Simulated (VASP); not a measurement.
# Ca7CoO8 (P1) in VASP: single point with PBEsol+U

Aim: the single point of Ca7CoO8 with PBEsol+U.

All numbers are computed with VASP 6.6.1; they aren't measurements. Logs are shortened: lines on timing, memory, paths and dates and some standing lists are left out, and cuts for length are marked.

## 1. The cell of the first run

The typed cell holds 16 atoms: a = 6.809 Å, b = 6.809 Å, c = 6.809 Å, α = 60.00°, β = 60.00°, γ = 60.00°.

## 2. Single point, PBEsol+U, collinear spin, ferromagnetic start

File INCAR:

```
PREC = Accurate ; ENCUT = 600
EDIFF = 1E-6 ; ISMEAR = 0
SIGMA = 0.05 ; LREAL = False
LASPH = True ; NELM = 200
ALGO = Normal ; ISIF = 2
LWAVE = False ; LCHARG = False
ISPIN = 2 ; MAGMOM = 2.81 0 0 0 0 0 0 0.01 0 0.03 0.07 0.03 0.03 0.03 0.07 0
LORBIT = 11 ; LMAXMIX = 4
LDAU = True ; LDAUTYPE = 2
LDAUL = 2 -1 -1 ; LDAUU = 4 0 0
LDAUJ = 0 0 0 ; LDAUPRINT = 1
GGA = PS ; NBANDS = 82
GGA_COMPAT = False
```

File KPOINTS:

```
Automatic mesh
0
Gamma
  3 3 3
```

File POSCAR:

```
Ca7CoO8
1.0
    0.0000000000      4.8150000000      4.8150000000
    4.8150000000      0.0000000000      4.8150000000
    4.8150000000      4.8150000000      0.0000000000
Co Ca O
1 7 8
Direct
    0.0013153149      0.9702417218      0.0266621778
    0.9989645966      0.0021891183      0.5002140262
    0.0035373448      0.4982329925      0.9967703944
    0.0015660959      0.4936963994      0.5051235157
    0.5010958357      0.0050026846      0.9937940186
    0.4999130382      0.0024307511      0.5003968251
    0.5028662168      0.4982794932      0.9970307817
    0.5015150534      0.4995981538      0.4996492964
    0.2515810262      0.2489376645      0.2493606143
    0.2536696715      0.2537568736      0.7451036127
    0.2343244266      0.7672537507      0.2314371027
    0.2557449699      0.7464736019      0.7436001200
    0.7458196893      0.2564810989      0.2534774184
    0.7502947468      0.2523938896      0.7463886941
    0.7678866663      0.7667762823      0.2319558844
    0.7511843171      0.7493777852      0.7497014692
```

Potentials or basis: VASP PAW PBE potentials, release 64 (Co, Ca_sv, O).

The run is started by

```
$ cat potpaw_PBE.64/Co/POTCAR potpaw_PBE.64/Ca_sv/POTCAR potpaw_PBE.64/O/POTCAR > POTCAR
$ mpirun -np 1 vasp_std > vasp.out
```

OUTCAR:

```text
PREC = Accurate
   ENCUT = 600
   EDIFF = 1E-6
   ISMEAR = 0
   LREAL = False
   LASPH = True
   NELM = 200
   ISIF = 2
   ISPIN = 2
   LORBIT = 11
   GGA = PS

 ion  position               nearest neighbor table
   1  0.001  0.970  0.027-  15 2.11  11 2.11  12 2.45  13 2.48
   2  0.999  0.002  0.500-  14 2.39   9 2.40  13 2.41  12 2.41  16 2.41  11 2.43
   3  0.004  0.498  0.997-  10 2.39  16 2.40  13 2.41  12 2.41   9 2.41  15 2.43
   4  0.002  0.494  0.505-  10 2.37  14 2.37  16 2.41   9 2.41  11 2.45  15 2.45
   5  0.501  0.005  0.994-  10 2.39  14 2.39   9 2.41  16 2.41  11 2.43  15 2.44
   6  0.500  0.002  0.500-  10 2.39   9 2.40  13 2.41  12 2.41  16 2.41  15 2.43
   7  0.503  0.498  0.997-  14 2.39  16 2.40  13 2.41  12 2.41   9 2.41  11 2.43
   8  0.502  0.500  0.500-  13 2.36  12 2.36  10 2.38  14 2.39  15 2.57
   9  0.252  0.249  0.249-   2 2.40   6 2.40   5 2.41   4 2.41   7 2.41   3 2.41
  10  0.254  0.254  0.745-   4 2.37   8 2.38   6 2.39   5 2.39   3 2.39
  11  0.234  0.767  0.231-   1 2.11   7 2.43   2 2.43   5 2.43   4 2.45
  12  0.256  0.746  0.744-   8 2.36   6 2.41   2 2.41   3 2.41   7 2.41   1 2.45
  13  0.746  0.256  0.253-   8 2.36   7 2.41   3 2.41   2 2.41   6 2.41   1 2.48
  14  0.750  0.252  0.746-   4 2.37   8 2.39   2 2.39   7 2.39   5 2.39
  15  0.768  0.767  0.232-   1 2.11   3 2.43   6 2.43   5 2.44   4 2.45   8 2.57
  16  0.751  0.749  0.750-   7 2.40   3 2.40   5 2.41   4 2.41   6 2.41   2 2.41

  LATTYP: Found a face centered cubic cell.
 ALAT       =     9.6300000000

  Lattice vectors:

 A1 = (   0.0000000000,   4.8150000000,   4.8150000000)
 A2 = (   4.8150000000,   0.0000000000,   4.8150000000)
 A3 = (   4.8150000000,   4.8150000000,   0.0000000000)

Analysis of symmetry for initial positions (statically):
=====================================================================
 Subroutine PRICEL returns:
 Original cell was already a primitive cell.

 Routine SETGRP: Setting up the symmetry group for a
 face centered cubic supercell.

 Subroutine GETGRP returns: Found  1 space group operations
 (whereof  1 operations were pure point group operations)
 out of a pool of 48 trial point group operations.

The static configuration has the point symmetry C_1 .

Analysis of symmetry for dynamics (positions and initial velocities):
=====================================================================
 Subroutine PRICEL returns:
 Original cell was already a primitive cell.

 Routine SETGRP: Setting up the symmetry group for a
 face centered cubic supercell.

 Subroutine GETGRP returns: Found  1 space group operations
 (whereof  1 operations were pure point group operations)
 out of a pool of 48 trial point group operations.

The dynamic configuration has the point symmetry C_1 .

Analysis of structural, dynamic, and magnetic symmetry:
=====================================================================
 Subroutine PRICEL returns:
 Original cell was already a primitive cell.

 Routine SETGRP: Setting up the symmetry group for a
 face centered cubic supercell.

 Subroutine GETGRP returns: Found  1 space group operations
 (whereof  1 operations were pure point group operations)
 out of a pool of 48 trial point group operations.

The overall configuration has the point symmetry C_1 .

 Subroutine INISYM returns: Found  1 space group operations
 (whereof  1 operations are pure point group operations),
 and found     1 'primitive' translations

----------------------------------------------------------------------------------------

                                     Primitive cell

  volume of cell :     223.2641

  direct lattice vectors                    reciprocal lattice vectors
     0.000000000  4.815000000  4.815000000    -0.103842160  0.103842160  0.103842160
     4.815000000  0.000000000  4.815000000     0.103842160 -0.103842160  0.103842160
     4.815000000  4.815000000  0.000000000     0.103842160  0.103842160 -0.103842160

  length of vectors
     6.809438303  6.809438303  6.809438303     0.179859897  0.179859897  0.179859897
[... 133 lines left out ...]
 spin polarized calculation
 Gauss-broadening in eV      SIGMA  =   0.05
  energy-cutoff  :      600.00
  volume of cell :      223.26
 maximum number of plane-waves:      7462
 NGX is ok and might be reduce to    54

atom =   1  type =  1  l = 2

 onsite density matrix

spin component  1

  0.9611  0.0009 -0.0001  0.0003  0.0000
  0.0009  0.9692  0.0006  0.0001 -0.0010
 -0.0001  0.0006  0.9918 -0.0005  0.0042
  0.0003  0.0001 -0.0005  0.9611 -0.0004
  0.0000 -0.0010  0.0042 -0.0004  0.9872

spin component  2

  0.9512 -0.0129 -0.0006  0.0004 -0.0012
 -0.0129  0.0518  0.0031 -0.0038 -0.0055
 -0.0006  0.0031  0.1360  0.0056  0.0331
  0.0004 -0.0038  0.0056  0.9513  0.0069
 -0.0012 -0.0055  0.0331  0.0069  0.0983

 occupancies and eigenvectors

  o =  0.0503  v =  0.0000  0.0000  0.0000  0.0000  0.0000  0.0142  0.9770 -0.1061  0.0033  0.1843      0.0000  0.0000  0.0000  0.0000  0.0000  0.0000  0.0000  0.0000  0.0000  0.0000
  o =  0.0804  v =  0.0000  0.0000  0.0000  0.0000  0.0000 -0.0023 -0.2126 -0.4905 -0.0045  0.8451      0.0000  0.0000  0.0000  0.0000  0.0000  0.0000  0.0000  0.0000  0.0000  0.0000
  o =  0.1552  v =  0.0000  0.0000  0.0000  0.0000  0.0000  0.0014 -0.0007  0.8649 -0.0104  0.5018      0.0000  0.0000  0.0000  0.0000  0.0000  0.0000  0.0000  0.0000  0.0000  0.0000
  o =  0.9509  v =  0.0000  0.0000  0.0000  0.0000  0.0000 -0.7267  0.0076  0.0055  0.6869  0.0067      0.0000  0.0000  0.0000  0.0000  0.0000  0.0000  0.0000  0.0000  0.0000  0.0000
  o =  0.9518  v =  0.0000  0.0000  0.0000  0.0000  0.0000  0.6868 -0.0129  0.0046  0.7267  0.0052      0.0000  0.0000  0.0000  0.0000  0.0000  0.0000  0.0000  0.0000  0.0000  0.0000
  o =  0.9607  v = -0.7622  0.0727  0.0052  0.6430  0.0129  0.0000  0.0000  0.0000  0.0000  0.0000      0.0000  0.0000  0.0000  0.0000  0.0000  0.0000  0.0000  0.0000  0.0000  0.0000
  o =  0.9614  v = -0.6378  0.0846 -0.0152 -0.7653 -0.0069  0.0000  0.0000  0.0000  0.0000  0.0000      0.0000  0.0000  0.0000  0.0000  0.0000  0.0000  0.0000  0.0000  0.0000  0.0000
  o =  0.9692  v = -0.1103 -0.9907  0.0388 -0.0178 -0.0668  0.0000  0.0000  0.0000  0.0000  0.0000      0.0000  0.0000  0.0000  0.0000  0.0000  0.0000  0.0000  0.0000  0.0000  0.0000
  o =  0.9848  v =  0.0009  0.0776  0.5064  0.0054 -0.8588  0.0000  0.0000  0.0000  0.0000  0.0000      0.0000  0.0000  0.0000  0.0000  0.0000  0.0000  0.0000  0.0000  0.0000  0.0000
  o =  0.9943  v =  0.0022 -0.0001 -0.8613  0.0198 -0.5077  0.0000  0.0000  0.0000  0.0000  0.0000      0.0000  0.0000  0.0000  0.0000  0.0000  0.0000  0.0000  0.0000  0.0000  0.0000

 number of electron     127.0000007 magnetization       2.9995606

 Free energy of the ion-electron system (eV)
  ---------------------------------------------------
  ext. energy  EPLUGINS =         0.00000000
  ---------------------------------------------------
  free energy    TOTEN  =      -105.63163594 eV

  energy without entropy =     -105.63163594  energy(sigma->0) =     -105.63163594

 E-fermi :   2.6132     XC(G=0): -10.6933

 val. band max:        2.2732356971   @ k =   0.0000   0.0000   0.0000
 cond. band min:       4.7473640615   @ k =   0.0000   0.0000   0.0000
 fundamental gap:      2.4741283644
 Fermi energy:         2.6132244231

 spin component 1

 k-point     1 :       0.0000    0.0000    0.0000
  band No.  band energies     occupation
      1     -35.5311      1.00000
      2     -35.1746      1.00000
      3     -35.1474      1.00000
      4     -35.0554      1.00000
      5     -35.0439      1.00000
      6     -35.0434      1.00000
[... 1081 lines left out ...]
     74       8.7635      0.00000
     75       8.7781      0.00000
 Fermi energy:         2.6132244231

 spin component 2

 k-point     1 :       0.0000    0.0000    0.0000
  band No.  band energies     occupation
      1     -35.5222      1.00000
      2     -35.1749      1.00000
      3     -35.1480      1.00000
      4     -35.0563      1.00000
      5     -35.0449      1.00000
      6     -35.0445      1.00000
[... 1081 lines left out ...]
     74       8.8149      0.00000
     75       8.8392      0.00000
 [bands above 75 left out]

------------------------ aborting loop because EDIFF is reached ----------------------------------------

  FORCE on cell =-STRESS in cart. coord.  units (eV):
  Direction    XX          YY          ZZ          XY          YZ          ZX
  --------------------------------------------------------------------------------------
  -------------------------------------------------------------------------------------
  Total       -7.7183598     -9.7732179     -9.6235017     -0.0031086     -0.0899670      0.0005386
  in kB      -55.3881340    -70.1341110    -69.0597243     -0.0223075     -0.6456171      0.0038654
  external PRESSURE =     -64.8606564 kB  Pullay stress =       0.0000000 kB

 VOLUME and BASIS-vectors are now :
 -----------------------------------------------------------------------------
  energy-cutoff  :      600.00
  volume of cell :      223.26
      direct lattice vectors                 reciprocal lattice vectors
     0.000000000  4.815000000  4.815000000    -0.103842160  0.103842160  0.103842160
     4.815000000  0.000000000  4.815000000     0.103842160 -0.103842160  0.103842160
     4.815000000  4.815000000  0.000000000     0.103842160  0.103842160 -0.103842160

 POSITION                                       TOTAL-FORCE (eV/Angst)
 -----------------------------------------------------------------------------------
      4.80009      0.13471      4.67805        -0.002816      0.023240     -0.019921
      2.41907      7.21855      4.82056        -0.006405      0.006381     -0.000235
      7.19844      4.81648      2.41602         0.006229      0.000975     -0.006479
      4.80932      2.43971      2.38469        -0.000424     -0.010913      0.010239
      4.80921      7.19789      2.43686         0.000104      0.014287     -0.013134
      2.42111      4.81649      2.41879        -0.008655      0.000387     -0.005515
[... 8 lines left out ...]
      4.80890      4.81424      7.38940         0.002281      0.009173      0.090539
      7.21807      7.22677      7.22521        -0.001735     -0.001359      0.000971
 -----------------------------------------------------------------------------------
    total drift:                                0.000422      0.000387     -0.000165

  FREE ENERGIE OF THE ION-ELECTRON SYSTEM (eV)
  ---------------------------------------------------
  free  energy   TOTEN  =      -105.6316359423 eV

  energy  without entropy=     -105.6316359423  energy(sigma->0) =     -105.63163594

 total charge

# of ion       s       p       d       tot
------------------------------------------
    1        0.271   0.264   7.040   7.576
    2        2.040   5.876   0.294   8.210
    3        2.040   5.876   0.294   8.210
    4        2.040   5.876   0.295   8.211
    5        2.040   5.875   0.293   8.208
    6        2.040   5.876   0.294   8.210
[... 8 lines left out ...]
   15        1.541   3.409   0.000   4.950
   16        1.541   3.430   0.000   4.972
--------------------------------------------------
tot         26.889  68.693   9.104 104.686

 magnetization (x)

# of ion       s       p       d       tot
------------------------------------------
    1        0.017   0.015   2.680   2.712
    2       -0.000  -0.000  -0.001  -0.001
    3       -0.000  -0.000  -0.001  -0.001
    4        0.000  -0.000  -0.001  -0.001
    5        0.000   0.000  -0.000  -0.000
    6       -0.000  -0.000  -0.001  -0.001
[... 8 lines left out ...]
   15        0.003   0.052   0.000   0.055
   16       -0.000   0.000   0.000   0.000
--------------------------------------------------
tot          0.032   0.218   2.681   2.930
```

Run time: 23 min. Hardware: 1 thread of Intel Xeon 8259CL, shared host; peak memory 0.8 GiB.

What came out:

```
Free energy                                           : -105.6316 eV
Pressure                                              : -6.5 GPa
Largest force                                         : 0.091 eV/Å
Band gap on the k mesh                                : 2.47 eV
Net moment                                            : 3.00 μB per cell
Site moments                                          : Co +2.71; Ca -0.00, +0.01 (each value once); O +0.00, +0.03, +0.05, +0.02, +0.06 (each value once) μB
Valence electrons inside the program's atomic spheres : Co 7.58; Ca 8.21; O 4.97, 4.95 (each value once)
```

Forces on the atoms (eV/Å):
```
Co  -0.003  0.023 -0.020
Ca  -0.006  0.006  0.000
Ca   0.006  0.001 -0.006
Ca   0.000 -0.011  0.010
Ca   0.000  0.014 -0.013
Ca  -0.009  0.000 -0.006
Ca   0.006  0.005  0.000
Ca   0.000 -0.017  0.016
O    0.004 -0.001  0.001
O   -0.001  0.007 -0.054
O    0.001 -0.090 -0.010
O    0.073  0.000  0.000
O   -0.073 -0.002 -0.001
O    0.002  0.056 -0.008
O    0.002  0.009  0.091
O   -0.002 -0.001  0.001
```

Levels at points of the mesh, in eV from the valence-band top:
Spin up:
| k point | band 61 | band 62 | band 63 | band 64 | band 65 | band 66 | band 67 | band 68 | band 69 | band 70 |
| --- | --- | --- | --- | --- | --- | --- | --- | --- | --- | --- |
| (0.00, 0.00, 0.00) | -0.48 | -0.47 | -0.10 | -0.09 | -0.09 | 3.46 | 3.81 | 3.86 | 3.88 | 6.18 |
Spin down:
```
           k point  band 60  band 61  band 62  band 63  band 64  band 65
(0.00, 0.00, 0.00)    -0.09    -0.08     0.00     2.47     2.97     3.63
```

Eigenvalues of the final occupation matrices:
```csv
site,spin,trace,eigenvalues
site 1 d,1,4.87,0.96 0.96 0.97 0.98 0.99
site 1 d,2,2.19,0.05 0.08 0.16 0.95 0.95
```

Caveat: the cell stands under tension; the PAW data sets were made with another functional, which shifts forces and pressure a little; a cell with one magnetic atom can't hold antiferromagnetic order, which such compounds often take.
